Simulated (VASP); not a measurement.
# Lu3Pt2 (R-3m) in VASP: a series of runs, part 3 of 3

VASP 6.6.1.

## Step 4: Relaxation of cell and atoms, PBE

This run uses another cell than the first one, of 27.42 Å³/atom.

File INCAR:

```
SYSTEM = Lu3Pt2
PREC = Accurate
ENCUT = 600
EDIFF = 1E-6
ISMEAR = 0
SIGMA = 0.1
LREAL = .False.
LASPH = .True.
NELM = 100
ALGO = Normal
ISIF = 3
LWAVE = .False.
LCHARG = .False.
GGA = PE
IBRION = 2
NSW = 90
EDIFFG = -0.04
```

File KPOINTS:

```
Automatic mesh
0
Gamma
  3 3 3
  0 0 0
```

File POSCAR:

```
Lu3Pt2
1.0
    3.6759721500      2.1223235100      2.9285574100
   -3.6759721500      2.1223235100      2.9285574100
    0.0000000000     -4.2446470200      2.9285574100
Lu Pt
3 2
Direct
    0.0000000000      0.5000000000      0.0000000000
    0.0000000000      0.0000000000      0.5000000000
    0.5000000000      0.0000000000      0.0000000000
    0.8187567600      0.8187567600      0.8187567600
    0.1812432400      0.1812432400      0.1812432400
```

Potentials or basis: VASP PAW PBE potentials, release 64 (Lu, Pt).

Run with:

```bash
> cat potpaw_PBE.64/Lu/POTCAR potpaw_PBE.64/Pt/POTCAR > POTCAR
> mpirun -np 1 vasp_std > vasp.out
```

OUTCAR:

```text
SYSTEM = Lu3Pt2
   PREC = Accurate
   ENCUT = 600
   EDIFF = 1E-6
   ISMEAR = 0
   LREAL = .False.
   LASPH = .True.
   NELM = 100
   ISIF = 3
   GGA = PE
   IBRION = 2
   NSW = 90
   EDIFFG = -0.04

 ion  position               nearest neighbor table
   1  0.000  0.500  0.000-   4 2.13   5 2.13   3 3.62   3 3.62   2 3.62   2 3.62   2 3.68   2 3.68
                             3 3.68   3 3.68
   2  0.000  0.000  0.500-   4 2.13   5 2.13   1 3.62   3 3.62   1 3.62   3 3.62   1 3.68   1 3.68
                             3 3.68   3 3.68
   3  0.500  0.000  0.000-   4 2.13   5 2.13   1 3.62   1 3.62   2 3.62   2 3.62   2 3.68   2 3.68
                             1 3.68   1 3.68
   4  0.819  0.819  0.819-   2 2.13   1 2.13   3 2.13   5 3.18
   5  0.181  0.181  0.181-   2 2.13   1 2.13   3 2.13   4 3.18

  LATTYP: Found a trigonal (rhomboedric) cell.
 ALAT       =     5.1568863505
 COS(alpha) =    -0.0162470543

  Lattice vectors:

 A1 = (   3.6759721500,   2.1223235100,   2.9285574100)
 A2 = (  -3.6759721500,   2.1223235100,   2.9285574100)
 A3 = (   0.0000000000,  -4.2446470200,   2.9285574100)

Analysis of symmetry for initial positions (statically):
=====================================================================
 Subroutine PRICEL returns:
 Original cell was already a primitive cell.

[... 153 lines left out ...]
  ---------------------------------------------------
  ext. energy  EPLUGINS =         0.00000000
  ---------------------------------------------------
  free energy    TOTEN  =       -11.32015372 eV

  energy without entropy =      -11.30046768  energy(sigma->0) =      -11.31031070

------------------------ aborting loop because EDIFF is reached ----------------------------------------

  FORCE on cell =-STRESS in cart. coord.  units (eV):
  Direction    XX          YY          ZZ          XY          YZ          ZX
  --------------------------------------------------------------------------------------
  -------------------------------------------------------------------------------------
  Total       76.0246057     76.0246057      0.4046223      0.0000000     -0.0000000      0.0000000
  in kB      888.5379245    888.5379242      4.7290254      0.0000000     -0.0000000      0.0000000
  external PRESSURE =     593.9349581 kB  Pullay stress =       0.0000000 kB
[... 1202 lines left out ...]
     56       6.0861      0.00000
     57       6.2036      0.00000

[... ionic steps 4 to 36 ...]

--------------------------------------- Ionic step       37  -------------------------------------------

 number of electron      95.0000008 magnetization

------------------------ aborting loop because EDIFF is reached ----------------------------------------
[... 73 lines left out ...]
--------------------------------------- Ionic step       39  -------------------------------------------

 number of electron      95.0000007 magnetization

 Free energy of the ion-electron system (eV)
  ---------------------------------------------------
  ext. energy  EPLUGINS =         0.00000000
  ---------------------------------------------------
  free energy    TOTEN  =       -26.59369261 eV

  energy without entropy =      -26.55586040  energy(sigma->0) =      -26.57477651

 E-fermi :   3.5383     XC(G=0): -10.5496

 val. band max:        3.5129147890   @ k =   0.0000   0.0000   0.0000
 cond. band min:       3.6850878742   @ k =   0.3333   0.3333   0.3333
 fundamental gap:      0.1721730851
 Fermi energy:         3.5382660530
[... 390 lines left out ...]
  FREE ENERGIE OF THE ION-ELECTRON SYSTEM (eV)
  ---------------------------------------------------
  free  energy   TOTEN  =       -26.5936926130 eV

  energy  without entropy=      -26.5558603972  energy(sigma->0) =      -26.57477651

 reached required accuracy - stopping structural energy minimisation
```

OSZICAR:

```text
N       E                     dE             d eps       ncg     rms          rms(c)
DAV:   1     0.121216513010E+04    0.12122E+04   -0.35125E+04  1021   0.588E+03
DAV:   2     0.217262581920E+03   -0.99490E+03   -0.93834E+03   908   0.121E+03
DAV:   3     0.181219330246E+02   -0.19914E+03   -0.18920E+03   764   0.280E+02
[... 642 lines left out ...]
DAV:   5    -0.265935071774E+02   -0.18395E-03   -0.57676E-04  1224   0.222E-01    0.698E-02
DAV:   6    -0.265936691640E+02   -0.16199E-03   -0.30609E-04  1055   0.132E-01    0.120E-02
DAV:   7    -0.265936898605E+02   -0.20697E-04   -0.12172E-04  1103   0.694E-02    0.844E-03
DAV:   8    -0.265936923280E+02   -0.24675E-05   -0.15335E-05   856   0.284E-02    0.523E-03
DAV:   9    -0.265936926130E+02   -0.28495E-06   -0.83624E-07   494   0.584E-03
  39 F= -.26593693E+02 E0= -.26574777E+02  d E =-.106740E-01
```

CONTCAR:

```text
Lu3Pt2
   1.00000000000000
     4.7416974778513348    2.7376203146553530    1.7323204550642328
    -4.7416974778513348    2.7376203146553530    1.7323204550642328
     0.0000000000000000   -5.4752406293107061    1.7323204550642328
  Lu              Pt
     3     2
Direct
     1.0000000000000000    0.5000000000000000    0.0000000000000000
     1.0000000000000000    1.0000000000000000    0.5000000000000000
     0.5000000000000000    1.0000000000000000    0.0000000000000000
     0.7446181759611297    0.7446181759611297    0.7446181759611297
     0.2553818240388703    0.2553818240388703    0.2553818240388703

  0.00000000E+00  0.00000000E+00  0.00000000E+00
  0.00000000E+00  0.00000000E+00  0.00000000E+00
  0.00000000E+00  0.00000000E+00  0.00000000E+00
  0.00000000E+00  0.00000000E+00  0.00000000E+00
  0.00000000E+00  0.00000000E+00  0.00000000E+00
```

Run time: 43 min. Hardware: 1 thread of Intel Xeon Platinum 8488C (Sapphire Rapids), shared host; peak memory 0.33 GiB.

Results:

- Free energy: -26.5937 eV
- Relaxed volume: 26.98 Å³/atom
- Relaxed cell: a = 5.743 Å, b = 5.743 Å, c = 5.743 Å, α = 111.32°, β = 111.32°, γ = 111.32°
- Space group after relaxing (to 0.1 Å): R-3m (No. 166)
- Pressure after relaxing: 0.0 GPa
- Largest force after relaxing: 0.019 eV/Å
- Band gap on the k mesh: zero (an odd number of electrons rules out a gap without spin polarisation)

Forces in eV/Å, atoms in the order of the input:
```
Lu   0.000  0.000  0.000
Lu   0.000  0.000  0.000
Lu   0.000  0.000  0.000
Pt   0.000  0.000  0.019
Pt   0.000  0.000 -0.019
```

Final structure:
```xyz
5
Lattice="4.7417 2.7376 1.7323 -4.7417 2.7376 1.7323 0.0000 -5.4752 1.7323" Properties=species:S:1:pos:R:3 pbc="T T T"
Lu    2.3708    4.1064    2.5985
Lu    0.0000    2.7376    4.3308
Lu   -2.3708    4.1064    2.5985
Pt    0.0000    0.0000    3.8698
Pt    0.0000    0.0000    1.3272
```

Caveat: the k points lie up to 0.48 Å⁻¹ apart in the final cell, too coarse for converged energies and pressures of a metal; spin-orbit coupling is left out, which moves the levels of the heavy elements.

## Step 5: Single point, PBE

This run uses another cell than the first one, of 26.78 Å³/atom.

File INCAR:

```
PREC = Accurate ; ENCUT = 520
EDIFF = 1E-6 ; ISMEAR = 0
SIGMA = 0.1 ; LREAL = F
LASPH = T ; NELM = 80
ALGO = Fast ; ISIF = 2
LWAVE = F ; LCHARG = F
GGA = PE ; NBANDS = 56
```

File KPOINTS:

```
Automatic mesh
0
Gamma
  6 6 6
```

File POSCAR:

```
Lu3Pt2
1.0
    4.6981256612      2.7124641152      1.7514174856
   -4.6981256612      2.7124641152      1.7514174856
    0.0000000000     -5.4249282303      1.7514174856
Lu Pt
3 2
Direct
    0.0000000000      0.5000000000      0.0000000000
    0.0000000000      0.0000000000      0.5000000000
    0.5000000000      0.0000000000      0.0000000000
    0.7437494060      0.7437494060      0.7437494060
    0.2562505940      0.2562505940      0.2562505940
```

Run with:

```bash
> cat potpaw_PBE.64/Lu/POTCAR potpaw_PBE.64/Pt/POTCAR > POTCAR
> mpirun -np 1 vasp_std > vasp.out
```

Wall time 15 min (1 thread of Intel Xeon Platinum 8488C (Sapphire Rapids), shared host); peak memory 0.39 GiB.

It converged, with:

| Item | Value |
| --- | --- |
| Free energy | -26.6879 eV |
| Pressure | -0.8 GPa |
| Largest force | 0.007 eV/Å |
| Band gap on the k mesh | zero (an odd number of electrons rules out a gap without spin polarisation) |

Forces in eV/Å, atoms in the order of the input:
```
Lu   0.000  0.000  0.000
Lu   0.000  0.000  0.000
Lu   0.000  0.000  0.000
Pt   0.000  0.000 -0.007
Pt   0.000  0.000  0.007
```

Stress tensor (GPa, compression positive):
```
-0.55  0.00  0.00
 0.00 -0.55  0.00
 0.00  0.00 -1.16
```

Levels at points of the mesh, in eV from the Fermi level:
```tsv
k point	band 45	band 46	band 47	band 48	band 49	band 50
(0.00, 0.00, 0.00)	-1.23	-0.77	-0.56	-0.56	-0.05	-0.05
(0.50, 0.00, 0.00)	-2.75	-1.09	0.00	0.18	0.38	0.71
(0.50, 0.50, 0.00)	-0.94	-0.90	-0.08	0.07	0.35	1.09
(0.50, 0.50, 0.50)	-2.58	-1.56	-1.56	0.24	0.24	0.24
```

Caveat: spin-orbit coupling is left out, which moves the levels of the heavy elements.

## Step 6: Overview

```tsv
task	cell	k mesh	cutoff (eV)	gap on the mesh (eV)	pressure (GPa)	largest force (eV/Å)
single point	a = 5.742 Å, angles 111.3°, 5 atoms, atomic positions A	3 × 3 × 3	520	none	0.1	-
single point	a = 5.157 Å, angles 90.9°, 5 atoms, atomic positions B	3 × 3 × 3	520	none	59.0	1.80
relaxation of cell and atoms	relaxed from a = 5.157 Å, angles 90.9°, 5 atoms, atomic positions B	3 × 3 × 3	600	none	0.0	0.02
single point	a = 5.701 Å, angles 111.0°, 5 atoms, atomic positions C	6 × 6 × 6	520	none	-0.8	0.01
```

Alike in all rows: level PBE; potentials or basis VASP PAW PBE potentials, release 64 (Lu, Pt); no spin polarisation; smearing gaussian 0.1 eV.

Caveats: some runs use coarse meshes; spin-orbit coupling is left out, which moves the levels of the heavy elements; forces of over 1 eV/Å act on the atoms, so gaps and moduli don't describe the material at rest (at least some runs).

Absolute energies hang on the potentials; compare differences alone.

The gap in the log of VASP goes by the Fermi energy; the results here count the filled bands.